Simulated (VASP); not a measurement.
# ZnO (P6_3mc) in VASP: relaxation of the atoms with LDA

Aim: the relaxation of the atoms of ZnO with LDA.

All numbers are computed with VASP 6.6.1; they aren't measurements. Logs are shortened: lines on timing, memory, paths and dates and some standing lists are left out, and cuts for length are marked.

### 1 The cell of the first run

Symmetry: P6_3mc, No. 186, hexagonal system. The conventional cell has a = 3.203 Å, b = 3.203 Å, c = 5.178 Å, α = 90.00°, β = 90.00°, γ = 120.00°. Zn (site symmetry 3m) has 4 O at 1.95 to 1.96 Å within 2.6 Å. Within 2.6 Å of O (site symmetry 3m) lie 4 Zn at 1.95 to 1.96 Å.

### 2 Relaxation of the atoms, LDA (11.50 Å³/atom)

The input, INCAR:

```
PREC = Accurate ; ENCUT = 520
EDIFF = 1E-7 ; ISMEAR = 0
SIGMA = 0.01 ; LREAL = F
LASPH = T ; NELM = 60
ALGO = Normal ; ISIF = 2
LWAVE = F ; LCHARG = F
IBRION = 2 ; NSW = 100
EDIFFG = -0.002
```

The input, KPOINTS:

```
Automatic mesh
0
Gamma
  8 8 4
```

The input, POSCAR:

```
ZnO
1.0
    3.2029567414      0.0000000000      0.0000000000
   -1.6014783707      2.7738419053      0.0000000000
    0.0000000000      0.0000000000      5.1780962407
Zn O
2 2
Direct
    0.3333333333      0.6666666667      0.5002871609
    0.6666666667      0.3333333333      0.0002871609
    0.6666666667      0.3333333333      0.3787228391
    0.3333333333      0.6666666667      0.8787228391
```

Potentials or basis: VASP PAW LDA potentials, release 64 (Zn, O).

Command:

```
$ cat potpaw_LDA.64/Zn/POTCAR potpaw_LDA.64/O/POTCAR > POTCAR
$ mpirun -np 1 vasp_std > vasp.out
```

OUTCAR:

```text
PREC = Accurate
   ENCUT = 520
   EDIFF = 1E-7
   ISMEAR = 0
   LREAL = F
   LASPH = T
   NELM = 60
   ISIF = 2
   IBRION = 2
   NSW = 100
   EDIFFG = -0.002

 ion  position               nearest neighbor table
   1  0.333  0.667  0.500-   3 1.95   3 1.95   3 1.95   4 1.96
   2  0.667  0.333  0.000-   4 1.95   4 1.95   4 1.95   3 1.96
   3  0.667  0.333  0.379-   1 1.95   1 1.95   1 1.95   2 1.96
   4  0.333  0.667  0.879-   2 1.95   2 1.95   2 1.95   1 1.96

  LATTYP: Found a hexagonal cell.
 ALAT       =     3.2029567414
 C/A-ratio  =     1.6166613098

  Lattice vectors:

 A1 = (   3.2029567414,   0.0000000000,   0.0000000000)
 A2 = (  -1.6014783707,   2.7738419053,   0.0000000000)
 A3 = (   0.0000000000,   0.0000000000,   5.1780962407)

Analysis of symmetry for initial positions (statically):
=====================================================================
 Subroutine PRICEL returns:
 Original cell was already a primitive cell.

 Routine SETGRP: Setting up the symmetry group for a
 hexagonal supercell.

 Subroutine GETGRP returns: Found 12 space group operations
 (whereof  6 operations were pure point group operations)
 out of a pool of 24 trial point group operations.

The static configuration has the point symmetry C_3v.
 The point group associated with its full space group is C_6v.

Analysis of symmetry for dynamics (positions and initial velocities):
=====================================================================
 Subroutine PRICEL returns:
 Original cell was already a primitive cell.

 Routine SETGRP: Setting up the symmetry group for a
 hexagonal supercell.

 Subroutine GETGRP returns: Found 12 space group operations
 (whereof  6 operations were pure point group operations)
 out of a pool of 24 trial point group operations.

The dynamic configuration has the point symmetry C_3v.
 The point group associated with its full space group is C_6v.

 Subroutine INISYM returns: Found 12 space group operations
 (whereof  6 operations are pure point group operations),
 and found     1 'primitive' translations

----------------------------------------------------------------------------------------

                                     Primitive cell

  volume of cell :      46.0048

  direct lattice vectors                    reciprocal lattice vectors
     3.202956741  0.000000000  0.000000000     0.312211522  0.180255406  0.000000000
    -1.601478371  2.773841905  0.000000000     0.000000000  0.360510813  0.000000000
     0.000000000  0.000000000  5.178096241     0.000000000  0.000000000  0.193121169

  length of vectors
     3.202956741  3.202956741  5.178096241     0.360510813  0.360510813  0.193121169

  position of ions in fractional coordinates (direct lattice)
     0.333333333  0.666666667  0.500287161
     0.666666667  0.333333333  0.000287161
     0.666666667  0.333333333  0.378722839
     0.333333333  0.666666667  0.878722839

  ion indices of the primitive-cell ions
   primitive index   ion index
                 1           1
                 2           2
                 3           3
                 4           4

----------------------------------------------------------------------------------------

 KPOINTS: Automatic mesh

Automatic generation of k-mesh.
 Grid dimensions read from file:
 generate k-points for:    8    8    4

 Generating k-lattice:

  Cartesian coordinates                     Fractional coordinates (reciprocal lattice)
     0.039026440  0.022531926  0.000000000     0.125000000  0.000000000  0.000000000
     0.000000000  0.045063852  0.000000000     0.000000000  0.125000000  0.000000000
     0.000000000  0.000000000  0.048280292     0.000000000  0.000000000  0.250000000

  Length of vectors
     0.045063852  0.045063852  0.048280292

  Shift w.r.t. Gamma in fractional coordinates (k-lattice)
     0.000000000  0.000000000  0.000000000

 Subroutine IBZKPT returns following result:
 ===========================================

 Found     30 irreducible k-points:

 Following reciprocal coordinates:
            Coordinates               Weight
  0.000000  0.000000  0.000000      1.000000
  0.125000  0.000000  0.000000      6.000000
  0.250000  0.000000  0.000000      6.000000
  0.375000  0.000000  0.000000      6.000000
  0.500000  0.000000  0.000000      3.000000
  0.125000  0.125000  0.000000      6.000000
[... 16 lines left out ...]
  0.250000  0.000000  0.500000      6.000000
  0.375000  0.000000  0.500000      6.000000
 [... further k-points ...]
   k-points           NKPTS =     30   k-points in BZ     NKDIM =     30   number of bands    NBANDS=     22
   number of dos      NEDOS =    301   number of ions     NIONS =      4
   total plane-waves  NPLWV =  23040
   dimension x,y,z NGX =    24 NGY =   24 NGZ =   40
   dimension x,y,z NGXF=    48 NGYF=   48 NGZF=   80
   ions per type =               2   2
   NGX,Y,Z   is equivalent  to a cutoff of  12.46, 12.46, 12.84 a.u.
   NGXF,Y,Z  is equivalent  to a cutoff of  24.91, 24.91, 25.68 a.u.
 SYSTEM =  unknown system
   PREC   = accura    normal or accurate (medium, high low for compatibility)
   ISTART =      0    job   : 0-new  1-cont  2-samecut
   ICHARG =      2    charge: 1-file 2-atom 10-const
   ISPIN  =      1    spin polarized calculation?
   LNONCOLLINEAR =      F non collinear calculations
   LSORBIT =      F    spin-orbit coupling
   LASPH  =      T    aspherical Exc in radial PAW
   ENCUT  =  520.0 eV  38.22 Ry    6.18 a.u.   5.96  5.96  9.63*2*pi/ulx,y,z
   NELM   =     60;   NELMIN=  2; NELMDL= -5     # of ELM steps
   EDIFF  = 0.1E-06   stopping-criterion for ELM
   LREAL  =      F    real-space projection
   EDIFFG = -.2E-02   stopping-criterion for IOM
   NSW    =    100    number of steps for IOM
   IBRION =      2    ionic relax: 0-MD 1-quasi-New 2-CG
   NFREE  =      1    steps in history (QN), initial steepest desc. (CG)
   ISIF   =      2    stress and relaxation
   ISYM   =      2    0-nonsym 1-usesym 2-fastsym
   POTIM  = 0.5000    time-step for ionic-motion
   TEBEG  =    0.0;   TEEND  =   0.0 temperature during run
   PSTRESS=    0.0 pullay stress
   NELECT =      36.0000    total number of electrons
   NUPDOWN=      -1.0000    fix difference up-down
   EMIN   =  10.00;   EMAX   =-10.00  energy-range for DOS
   EFERMI =   0.00;   METHOD = LEGACY
   ISMEAR =     0;   SIGMA  =   0.01  broadening in eV -4-tet -1-fermi 0-gaus
   EFERMI_NEDOS =   21; number of points for ismear=-14 and -15
   IALGO  =     38    algorithm
   IMIX   =      4    mixing-type and parameters
     AMIX     =   0.40;   BMIX     =  1.00
     AMIX_MAG =   1.60;   BMIX_MAG =  1.00
  volume/ion in A,a.u.               =      11.50        77.61
  Fermi-wavevector in a.u.,A,eV,Ry     =   1.508602  2.850845 30.965230  2.275880
  Thomas-Fermi vector in A             =   2.619035
   LORBIT       =      0    0 simple, 1 ext, 2 COOP (PROOUT), +10 PAW based schemes
   GGA     = CA    functional components
   LHFCALC =     F    Hartree Fock is set to
   AEXX    =    0.0000 exact exchange contribution
   IVDW    =     0    specifies the selected vdW correction
   LEPSILON=     F    determine dielectric tensor
   LRPA    =     F    only Hartree local field effects (RPA)
 conjugate gradient relaxation of ions
 non-spin polarized calculation
 Gauss-broadening in eV      SIGMA  =   0.01
  energy-cutoff  :      520.00
  volume of cell :       46.00
 maximum number of plane-waves:      1254
 NGX is ok and might be reduce to    24

 number of electron      35.9999996 magnetization

 Free energy of the ion-electron system (eV)
  ---------------------------------------------------
  ext. energy  EPLUGINS =         0.00000000
  ---------------------------------------------------
  free energy    TOTEN  =       -21.15729031 eV

  energy without entropy =      -21.15729031  energy(sigma->0) =      -21.15729031

 E-fermi :   1.3447     XC(G=0): -11.6453

 val. band max:        1.2061846063   @ k =   0.0000   0.0000   0.0000
 cond. band min:       1.9913895043   @ k =   0.0000   0.0000   0.0000
 fundamental gap:      0.7852048980
 Fermi energy:         1.3446662431

 k-point     1 :       0.0000    0.0000    0.0000
  band No.  band energies     occupation
      1     -16.8882      2.00000
      2     -16.0703      2.00000
      3      -4.7952      2.00000
      4      -4.7449      2.00000
      5      -4.7449      2.00000
      6      -4.7080      2.00000
[... 14 lines left out ...]
     21       9.3587      0.00000
     22      14.0960      0.00000

 k-point     2 :       0.1250    0.0000    0.0000
  band No.  band energies     occupation
      1     -16.7920      2.00000
      2     -16.0271      2.00000
      3      -4.8574      2.00000
      4      -4.6940      2.00000
      5      -4.6617      2.00000
      6      -4.6560      2.00000
[... 14 lines left out ...]
     21       9.3409      0.00000
     22      12.6604      0.00000

 k-point     3 :       0.2500    0.0000    0.0000
  band No.  band energies     occupation
      1     -16.5431      2.00000
      2     -15.9307      2.00000
      3      -5.0458      2.00000
      4      -4.6740      2.00000
      5      -4.5839      2.00000
      6      -4.4761      2.00000
[... 14 lines left out ...]
     21       9.2517      0.00000
     22      10.8058      0.00000

 k-point     4 :       0.3750    0.0000    0.0000
  band No.  band energies     occupation
      1     -16.2543      2.00000
      2     -15.8594      2.00000
      3      -5.1059      2.00000
      4      -4.7588      2.00000
      5      -4.5029      2.00000
      6      -4.2556      2.00000
[... 14 lines left out ...]
     21       8.8111      0.00000
     22       9.8801      0.00000

 k-point     5 :       0.5000    0.0000    0.0000
  band No.  band energies     occupation
      1     -16.1050      2.00000
      2     -15.8549      2.00000
      3      -5.0248      2.00000
      4      -4.8570      2.00000
      5      -4.4797      2.00000
      6      -4.1045      2.00000
[... 417 lines left out ...]
 k-point    22 :       0.1250    0.0000    0.5000
  band No.  band energies     occupation
      1     -16.4196      2.00000
      2     -16.4196      2.00000
      3      -5.0562      2.00000
      4      -5.0562      2.00000
      5      -4.6242      2.00000
      6      -4.6242      2.00000
[... 14 lines left out ...]
     21      11.1588      0.00000
     22      11.1588      0.00000

 k-point    23 :       0.2500    0.0000    0.5000
  band No.  band energies     occupation
      1     -16.2383      2.00000
      2     -16.2383      2.00000
      3      -5.1606      2.00000
      4      -5.1606      2.00000
      5      -4.4834      2.00000
      6      -4.4834      2.00000
[... 14 lines left out ...]
     21      10.6463      0.00000
     22      10.6463      0.00000

 k-point    24 :       0.3750    0.0000    0.5000
  band No.  band energies     occupation
      1     -16.0496      2.00000
      2     -16.0496      2.00000
      3      -5.2254      2.00000
      4      -5.2254      2.00000
      5      -4.2958      2.00000
      6      -4.2958      2.00000
[... 14 lines left out ...]
     21       9.9455      0.00000
     22       9.9455      0.00000

 [... further k-points ...]
[... 5 lines left out ...]
  --------------------------------------------------------------------------------------
  -------------------------------------------------------------------------------------
  Total       -0.3088964     -0.3088964     -0.3136180      0.0000000      0.0000000      0.0000000
  in kB      -10.7577279    -10.7577279    -10.9221616      0.0000000      0.0000000      0.0000000
  external PRESSURE =     -10.8125391 kB  Pullay stress =       0.0000000 kB

 VOLUME and BASIS-vectors are now :
 -----------------------------------------------------------------------------
  energy-cutoff  :      520.00
  volume of cell :       46.00
      direct lattice vectors                 reciprocal lattice vectors
     3.202956741  0.000000000  0.000000000     0.312211522  0.180255406  0.000000000
    -1.601478371  2.773841905  0.000000000     0.000000000  0.360510813  0.000000000
     0.000000000  0.000000000  5.178096241     0.000000000  0.000000000  0.193121169

 POSITION                                       TOTAL-FORCE (eV/Angst)
 -----------------------------------------------------------------------------------
     -0.00000      1.84923      2.59054         0.000000      0.000000      0.000089
      1.60148      0.92461      0.00149        -0.000000      0.000000      0.000089
      1.60148      0.92461      1.96106         0.000000      0.000000     -0.000089
     -0.00000      1.84923      4.55011        -0.000000     -0.000000     -0.000089
 -----------------------------------------------------------------------------------
    total drift:                                0.000000      0.000001     -0.000245

  FREE ENERGIE OF THE ION-ELECTRON SYSTEM (eV)
  ---------------------------------------------------
  free  energy   TOTEN  =       -21.1572903131 eV

  energy  without entropy=      -21.1572903131  energy(sigma->0) =      -21.15729031

 reached required accuracy - stopping structural energy minimisation
```

Run time: 13 s. Hardware: 1 thread of AMD EPYC 9R45 (Zen 5), shared host; peak memory 0.12 GiB.

Results:

```yaml
Free_energy: -21.1573 eV
Pressure_after_relaxing: -1.1 GPa
Band_gap_on_the_k_mesh: 0.79 eV
```

Final structure:
```
CELL_PARAMETERS angstrom
3.20296 0.00000 0.00000
-1.60148 2.77384 0.00000
0.00000 0.00000 5.17810
ATOMIC_POSITIONS crystal
Zn 0.33333 0.66667 0.50029
Zn 0.66667 0.33333 0.00029
O 0.66667 0.33333 0.37872
O 0.33333 0.66667 0.87872
```

Caveat: semilocal functionals underestimate gaps, and a narrow one can read as zero.
